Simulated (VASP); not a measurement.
A run of VASP 6.6.1:

Contents of INCAR:

```
SYSTEM = Si
PREC     = Accurate       ! precision mode
ENCUT    = 520            ! plane-wave cutoff, eV
EDIFF    = 1E-7           ! SCF threshold, eV
ISMEAR   = 0              ! smearing method
SIGMA    = 0.02           ! smearing width, eV
LREAL    = Auto         
LASPH    = .TRUE.         ! aspherical terms in the spheres
NELM     = 60             ! most SCF steps
ALGO     = Normal         ! electronic algorithm
ISIF     = 2              ! what is computed and relaxed
LWAVE    = .FALSE.        ! write WAVECAR
LCHARG   = .FALSE.        ! write CHGCAR
GGA      = PE             ! functional
NBANDS   = 48             ! bands
```

File KPOINTS:

```
Automatic mesh
0
G
  2 2 2
  0 0 0
```

File POSCAR:

```
Si
1.0
    0.0000000000      5.4300000000      5.4300000000
    5.4300000000      0.0000000000      5.4300000000
    5.4300000000      5.4300000000      0.0000000000
Si
17
Direct
    0.0030726519     -0.0025323204     -0.0033256906
    0.1315969613      0.1236190608      0.1222277164
    0.0030531308     -0.0024686004      0.5024348987
    0.1248416206      0.1265690608      0.6240788214
    0.0037002762      0.5038426335     -0.0038838858
    0.1247639963      0.6252013812      0.1261153775
    0.0001258748      0.5003216390      0.4996905157
    0.1249469613      0.6252674033      0.6235690608
    0.5001987109      0.0001952118     -0.0004261510
    0.6228926335      0.1232180479      0.1224648250
    0.4971614180     -0.0026139042      0.5025698895
    0.6229864641      0.1231859116      0.6309645488
    0.4970957643      0.5034007366     -0.0034598527
    0.6234533149      0.6316122468      0.1222279006
    0.4972900552      0.5032651934      0.5024771639
    0.6264127072      0.6251414365      0.6239526703
    0.7502935543      0.2504751381      0.2493174954
```

Potentials or basis: VASP PAW PBE potentials, release 64 (Si).

The run is started by

```bash
$ cat potpaw_PBE.64/Si/POTCAR > POTCAR
$ mpirun -np 1 vasp_std > vasp.out
```

Hardware: 1 thread of Intel(R) Xeon(R) 6975P-C (Granite Rapids), with other jobs on the host.

Task: How long does it take, and how much memory?

Result: Wall time 2.1 min on 1 thread of Intel(R) Xeon(R) 6975P-C (Granite Rapids), on a shared host, peak memory 0.45 GiB. Counts: scf iterations 15, k points 8.
